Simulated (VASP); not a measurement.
# MoSe2 in VASP: single point with PBE+D3(BJ)

Aim: the single point of MoSe2 with PBE+D3(BJ).

Everything below comes from runs of VASP 6.6.1. Logs are shortened: lines on timing, memory, paths and dates and some standing lists are left out, and cuts for length are marked.

### 1 The cell of the first run

The cell holds a slab with vacuum, 27 atoms: a = 9.960 Å, b = 9.960 Å, c = 15.150 Å, α = 90.00°, β = 90.00°, γ = 120.00°.

### 2 Single point, PBE+D3(BJ)

Contents of INCAR:

```
PREC     = Accurate       # precision mode
ENCUT    = 400            # plane-wave cutoff, eV
EDIFF    = 1E-6           # SCF threshold, eV
ISMEAR   = -1             # smearing method
SIGMA    = 0.02           # smearing width, eV
LREAL    = F              # projectors in reciprocal space
LASPH    = T              # aspherical terms in the spheres
NELM     = 120            # most SCF steps
ALGO     = Normal         # electronic algorithm
ISIF     = 2              # what is computed and relaxed
LWAVE    = F              # write WAVECAR
LCHARG   = F              # write CHGCAR
GGA      = PE             # functional
IVDW     = 12             # dispersion correction
NBANDS   = 136            # bands
GGA_COMPAT= F            
NELMDL   = -8
```

Contents of KPOINTS:

```
regular mesh
0
Gamma
  1 1 1
```

Contents of POSCAR:

```
MoSe2
1.0
    9.9599999875      0.0000000000      0.0000000000
   -4.9799999937      8.6256130108      0.0000000000
    0.0000000000      0.0000000000     15.1500000000
Mo Se
9 18
Direct
    0.0000000000      0.0000000000      0.1699670000
    0.0000000000      0.3333333333      0.1699670000
    0.0000000000      0.6666666667      0.1699670000
    0.3333333333      0.0000000000      0.1699670000
    0.3333333333      0.3333333333      0.1699670000
    0.3333333333      0.6666666667      0.1699670000
    0.6666666667      0.0000000000      0.1699670000
    0.6666666667      0.3333333333      0.1699670000
    0.6666666667      0.6666666667      0.1699670000
    0.2222222222      0.1111111111      0.2789817883
    0.2222222222      0.1111111111      0.0609522117
    0.2222222222      0.4444444444      0.2789817883
    0.2222222222      0.4444444444      0.0609522117
    0.2222222222      0.7777777778      0.2789817883
    0.2222222222      0.7777777778      0.0609522117
    0.5555555556      0.1111111111      0.2789817883
    0.5555555556      0.1111111111      0.0609522117
    0.5555555556      0.4444444444      0.2789817883
    0.5555555556      0.4444444444      0.0609522117
    0.5555555556      0.7777777778      0.2789817883
    0.5555555556      0.7777777778      0.0609522117
    0.8888888889      0.1111111111      0.2789817883
    0.8888888889      0.1111111111      0.0609522117
    0.8888888889      0.4444444444      0.2789817883
    0.8888888889      0.4444444444      0.0609522117
    0.8888888889      0.7777777778      0.2789817883
    0.8888888889      0.7777777778      0.0609522117
```

Potentials or basis: VASP PAW PBE potentials, release 64 (Mo_sv, Se).

Started as:

```bash
> cat potpaw_PBE.64/Mo_sv/POTCAR potpaw_PBE.64/Se/POTCAR > POTCAR
> mpirun -np 1 vasp_gam > vasp.out
```

OUTCAR:

```text
PREC = Accurate
   ENCUT = 400
   EDIFF = 1E-6
   ISMEAR = -1
   LREAL = F
   LASPH = T
   NELM = 120
   ISIF = 2
   GGA = PE
   IVDW = 12
   NELMDL = -8
 IVDW          = 12

 ion  position               nearest neighbor table
   1  0.000  0.000  0.170-  26 2.53  27 2.53  22 2.53  23 2.53  10 2.53  11 2.53   2 3.32   3 3.32
                             5 3.32   9 3.32   7 3.32   4 3.32
   2  0.000  0.333  0.170-  22 2.53  23 2.53  24 2.53  25 2.53  12 2.53  13 2.53   1 3.32   7 3.32
                             5 3.32   8 3.32   6 3.32   3 3.32
   3  0.000  0.667  0.170-  26 2.53  27 2.53  14 2.53  15 2.53  24 2.53  25 2.53   1 3.32   4 3.32
                             6 3.32   9 3.32   8 3.32   2 3.32
   4  0.333  0.000  0.170-  14 2.53  15 2.53  10 2.53  11 2.53  16 2.53  17 2.53   5 3.32   6 3.32
                             3 3.32   1 3.32   8 3.32   7 3.32
   5  0.333  0.333  0.170-  10 2.53  11 2.53  12 2.53  13 2.53  18 2.53  19 2.53   4 3.32   1 3.32
                             2 3.32   6 3.32   9 3.32   8 3.32
   6  0.333  0.667  0.170-  14 2.53  15 2.53  12 2.53  13 2.53  20 2.53  21 2.53   4 3.32   3 3.32
                             2 3.32   7 3.32   5 3.32   9 3.32
   7  0.667  0.000  0.170-  20 2.53  21 2.53  16 2.53  17 2.53  22 2.53  23 2.53   8 3.32   9 3.32
                             2 3.32   1 3.32   6 3.32   4 3.32
   8  0.667  0.333  0.170-  16 2.53  17 2.53  18 2.53  19 2.53  24 2.53  25 2.53   7 3.32   2 3.32
                             3 3.32   4 3.32   9 3.32   5 3.32
   9  0.667  0.667  0.170-  20 2.53  21 2.53  26 2.53  27 2.53  18 2.53  19 2.53   7 3.32   1 3.32
                             3 3.32   8 3.32   5 3.32   6 3.32
  10  0.222  0.111  0.279-   5 2.53   4 2.53   1 2.53
  11  0.222  0.111  0.061-   5 2.53   4 2.53   1 2.53
  12  0.222  0.444  0.279-   5 2.53   2 2.53   6 2.53
  13  0.222  0.444  0.061-   5 2.53   2 2.53   6 2.53
  14  0.222  0.778  0.279-   4 2.53   6 2.53   3 2.53
  15  0.222  0.778  0.061-   4 2.53   6 2.53   3 2.53
[... 10 lines left out ...]
  26  0.889  0.778  0.279-   1 2.53   3 2.53   9 2.53
  27  0.889  0.778  0.061-   1 2.53   3 2.53   9 2.53

  LATTYP: Found a hexagonal cell.
 ALAT       =     9.9599999875
 C/A-ratio  =     1.5210843393

  Lattice vectors:

 A1 = (   9.9599999875,   0.0000000000,   0.0000000000)
 A2 = (  -4.9799999937,   8.6256130108,   0.0000000000)
 A3 = (   0.0000000000,   0.0000000000,  15.1500000000)

Analysis of symmetry for initial positions (statically):
=====================================================================
 Subroutine PRICEL returns following result:

  LATTYP: Found a hexagonal cell.
 ALAT       =     3.3199999955
 C/A-ratio  =     4.5632530182

  Lattice vectors:

 A1 = (   3.3199999955,   0.0000000000,   0.0000000000)
 A2 = (  -1.6599999977,   2.8752043366,   0.0000000000)
 A3 = (   0.0000000000,   0.0000000000,  15.1500000000)

   9 primitive cells build up your supercell.

 Routine SETGRP: Setting up the symmetry group for a
 hexagonal supercell.

 Subroutine GETGRP returns: Found 12 space group operations
 (whereof  6 operations were pure point group operations)
 out of a pool of 24 trial point group operations.

The static configuration has the point symmetry C_3v.
 The point group associated with its full space group is D_3h.

Analysis of symmetry for dynamics (positions and initial velocities):
=====================================================================
 Subroutine PRICEL returns following result:

  LATTYP: Found a hexagonal cell.
 ALAT       =     3.3199999955
 C/A-ratio  =     4.5632530182

  Lattice vectors:

 A1 = (   3.3199999955,   0.0000000000,   0.0000000000)
 A2 = (  -1.6599999977,   2.8752043366,   0.0000000000)
 A3 = (   0.0000000000,   0.0000000000,  15.1500000000)

   9 primitive cells build up your supercell.

 Routine SETGRP: Setting up the symmetry group for a
 hexagonal supercell.

 Subroutine GETGRP returns: Found 12 space group operations
 (whereof  6 operations were pure point group operations)
 out of a pool of 24 trial point group operations.

The dynamic configuration has the point symmetry C_3v.
 The point group associated with its full space group is D_3h.

 Subroutine INISYM returns: Found 12 space group operations
 (whereof  6 operations are pure point group operations),
 and found     9 'primitive' translations

----------------------------------------------------------------------------------------

                                     Primitive cell

  volume of cell :     144.6170

  direct lattice vectors                    reciprocal lattice vectors
     3.319999996  0.000000000  0.000000000     0.301204820  0.173900684  0.000000000
    -1.659999998  2.875204337  0.000000000     0.000000000  0.347801367  0.000000000
     0.000000000  0.000000000 15.150000000     0.000000000  0.000000000  0.066006601

  length of vectors
     3.319999996  3.319999995 15.150000000     0.347801367  0.347801367  0.066006601

  position of ions in fractional coordinates (direct lattice)
     0.000000000  0.000000000  0.169967000
     0.666666667  0.333333333  0.278981788
     0.666666667  0.333333333  0.060952212

  ion indices of the primitive-cell ions
   primitive index   ion index
                 1           1
                 2          22
                 3          23

----------------------------------------------------------------------------------------

 KPOINTS: regular mesh

Automatic generation of k-mesh.
 Grid dimensions read from file:
 generate k-points for:    1    1    1

 Generating k-lattice:

  Cartesian coordinates                     Fractional coordinates (reciprocal lattice)
     0.100401607  0.057966895  0.000000000     1.000000000  0.000000000  0.000000000
     0.000000000  0.115933789  0.000000000     0.000000000  1.000000000  0.000000000
     0.000000000  0.000000000  0.066006601     0.000000000  0.000000000  1.000000000

  Length of vectors
     0.115933789  0.115933789  0.066006601

  Shift w.r.t. Gamma in fractional coordinates (k-lattice)
     0.000000000  0.000000000  0.000000000

 Subroutine IBZKPT returns following result:
 ===========================================

 Found      1 irreducible k-points:

 Following reciprocal coordinates:
            Coordinates               Weight
  0.000000  0.000000  0.000000      1.000000
   k-points           NKPTS =      1   k-points in BZ     NKDIM =      1   number of bands    NBANDS=    136
   number of dos      NEDOS =    301   number of ions     NIONS =     27
   total plane-waves  NPLWV = 490000
   dimension x,y,z NGX =    70 NGY =   70 NGZ =  100
   dimension x,y,z NGXF=   140 NGYF=  140 NGZF=  200
   ions per type =               9  18
   NGX,Y,Z   is equivalent  to a cutoff of  11.68, 11.68, 10.97 a.u.
   NGXF,Y,Z  is equivalent  to a cutoff of  23.37, 23.37, 21.95 a.u.
 SYSTEM =  unknown system
   PREC   = accura    normal or accurate (medium, high low for compatibility)
   ISTART =      0    job   : 0-new  1-cont  2-samecut
   ICHARG =      2    charge: 1-file 2-atom 10-const
   ISPIN  =      1    spin polarized calculation?
   LNONCOLLINEAR =      F non collinear calculations
   LSORBIT =      F    spin-orbit coupling
   LASPH  =      T    aspherical Exc in radial PAW
   ENCUT  =  400.0 eV  29.40 Ry    5.42 a.u.  16.24 16.24 24.71*2*pi/ulx,y,z
   NELM   =    120;   NELMIN=  2; NELMDL= -8     # of ELM steps
   EDIFF  = 0.1E-05   stopping-criterion for ELM
   LREAL  =      F    real-space projection
   EDIFFG = 0.1E-04   stopping-criterion for IOM
   NSW    =      0    number of steps for IOM
   IBRION =     -1    ionic relax: 0-MD 1-quasi-New 2-CG
   NFREE  =      0    steps in history (QN), initial steepest desc. (CG)
   ISIF   =      2    stress and relaxation
   ISYM   =      2    0-nonsym 1-usesym 2-fastsym
   POTIM  = 0.5000    time-step for ionic-motion
   TEBEG  =    0.0;   TEEND  =   0.0 temperature during run
   PSTRESS=    0.0 pullay stress
   NELECT =     234.0000    total number of electrons
   NUPDOWN=      -1.0000    fix difference up-down
   EMIN   =  10.00;   EMAX   =-10.00  energy-range for DOS
   EFERMI =   0.00;   METHOD = LEGACY
   ISMEAR =    -1;   SIGMA  =   0.02  broadening in eV -4-tet -1-fermi 0-gaus
   EFERMI_NEDOS =   21; number of points for ismear=-14 and -15
   IALGO  =     38    algorithm
   IMIX   =      4    mixing-type and parameters
     AMIX     =   0.40;   BMIX     =  1.00
     AMIX_MAG =   1.60;   BMIX_MAG =  1.00
  volume/ion in A,a.u.               =      48.21       325.31
  Fermi-wavevector in a.u.,A,eV,Ry     =   0.923973  1.746057 11.615659  0.853727
  Thomas-Fermi vector in A             =   2.049669
   LORBIT       =      0    0 simple, 1 ext, 2 COOP (PROOUT), +10 PAW based schemes
   GGA     = PE    functional components
   LHFCALC =     F    Hartree Fock is set to
   AEXX    =    0.0000 exact exchange contribution
   IVDW    =    12    specifies the selected vdW correction
   LEPSILON=     F    determine dielectric tensor
   LRPA    =     F    only Hartree local field effects (RPA)
 non-spin polarized calculation
  energy-cutoff  :      400.00
  volume of cell :     1301.55
 maximum number of plane-waves:     11851
 NGX is ok and might be reduce to    70
   NGX = 33   NGY = 33   NGZ = 49

 number of electron     234.0000017 magnetization

 Free energy of the ion-electron system (eV)
  ---------------------------------------------------
  ext. energy  EPLUGINS =         0.00000000
  ---------------------------------------------------
  free energy    TOTEN  =      -180.44924197 eV

  energy without entropy =     -180.44924197  energy(sigma->0) =     -180.44924197

 E-fermi :   0.0847     XC(G=0):  -5.1999

 val. band max:       -0.4864498036   @ k =   0.0000   0.0000   0.0000
 cond. band min:       0.9000230965   @ k =   0.0000   0.0000   0.0000
 fundamental gap:      1.3864729001
 Fermi energy:         0.0847478976

 k-point     1 :       0.0000    0.0000    0.0000
  band No.  band energies     occupation
      1     -61.2641      2.00000
      2     -61.2479      2.00000
      3     -61.2479      2.00000
      4     -61.2479      2.00000
      5     -61.2479      2.00000
      6     -61.2479      2.00000
[... 121 lines left out ...]
    128       1.5019      0.00000
    129       1.5019      0.00000
 [bands above 129 left out]

------------------------ aborting loop because EDIFF is reached ----------------------------------------

 Edisp (eV)   -9.25556

 E8    (eV) :    -4.2389

  FORCE on cell =-STRESS in cart. coord.  units (eV):
  Direction    XX          YY          ZZ          XY          YZ          ZX
  --------------------------------------------------------------------------------------
  -------------------------------------------------------------------------------------
  Total      -6.84233    -6.84233    -0.26641    -0.00000     0.00000     0.00000
  in kB      -8.42273    -8.42273    -0.32794    -0.00000     0.00000     0.00000
  external pressure =       -5.72 kB  Pullay stress =        0.00 kB

 VOLUME and BASIS-vectors are now :
 -----------------------------------------------------------------------------
  energy-cutoff  :      400.00
  volume of cell :     1301.55
      direct lattice vectors                 reciprocal lattice vectors
     9.959999987  0.000000000  0.000000000     0.100401607  0.057966895  0.000000000
    -4.979999994  8.625613011  0.000000000     0.000000000  0.115933789  0.000000000
     0.000000000  0.000000000 15.150000000     0.000000000  0.000000000  0.066006601

 POSITION                                       TOTAL-FORCE (eV/Angst)
 -----------------------------------------------------------------------------------
      0.00000      0.00000      2.57500         0.000000      0.000000      0.000000
     -1.66000      2.87520      2.57500         0.000000      0.000000      0.000000
     -3.32000      5.75041      2.57500         0.000000     -0.000000      0.000000
      3.32000      0.00000      2.57500        -0.000000     -0.000000      0.000000
      1.66000      2.87520      2.57500        -0.000000      0.000000      0.000000
     -0.00000      5.75041      2.57500        -0.000000     -0.000000      0.000000
[... 19 lines left out ...]
      4.98000      6.70881      4.22657         0.000000     -0.000000      0.035295
      4.98000      6.70881      0.92343         0.000000     -0.000000     -0.035295
 -----------------------------------------------------------------------------------
    total drift:                               -0.000003      0.000002      0.000016

  FREE ENERGIE OF THE ION-ELECTRON SYSTEM (eV)
  ---------------------------------------------------
  free  energy   TOTEN  =      -189.7048066953 eV

  energy  without entropy=     -189.7048066953  energy(sigma->0) =     -189.70480670
```

Run time: 4.5 min. Hardware: 1 thread of Intel Xeon 6975P-C (Granite Rapids), shared host; peak memory 0.82 GiB.

Results:

```yaml
Free_energy: -189.7048 eV
Largest_force: 0.035 eV/Å
Dispersion_energy_per_atom: -0.343 eV
```

Forces on the atoms (eV/Å):
```
Mo   0.000  0.000  0.000
Mo   0.000  0.000  0.000
Mo   0.000  0.000  0.000
Mo   0.000  0.000  0.000
Mo   0.000  0.000  0.000
Mo   0.000  0.000  0.000
Mo   0.000  0.000  0.000
Mo   0.000  0.000  0.000
Mo   0.000  0.000  0.000
Se   0.000  0.000  0.035
Se   0.000  0.000 -0.035
Se   0.000  0.000  0.035
Se   0.000  0.000 -0.035
Se   0.000  0.000  0.035
Se   0.000  0.000 -0.035
Se   0.000  0.000  0.035
Se   0.000  0.000 -0.035
Se   0.000  0.000  0.035
Se   0.000  0.000 -0.035
Se   0.000  0.000  0.035
Se   0.000  0.000 -0.035
Se   0.000  0.000  0.035
Se   0.000  0.000 -0.035
Se   0.000  0.000  0.035
Se   0.000  0.000 -0.035
Se   0.000  0.000  0.035
Se   0.000  0.000 -0.035
```

Levels at points of the mesh, in eV from the Fermi level:
```csv
k point,band 114,band 115,band 116,band 117,band 118,band 119,band 120,band 121
"(0.00, 0.00, 0.00)",-1.58,-0.84,-0.57,-0.57,0.82,0.82,1.37,1.37
```

Caveat: the k points lie up to 0.73 Å⁻¹ apart.
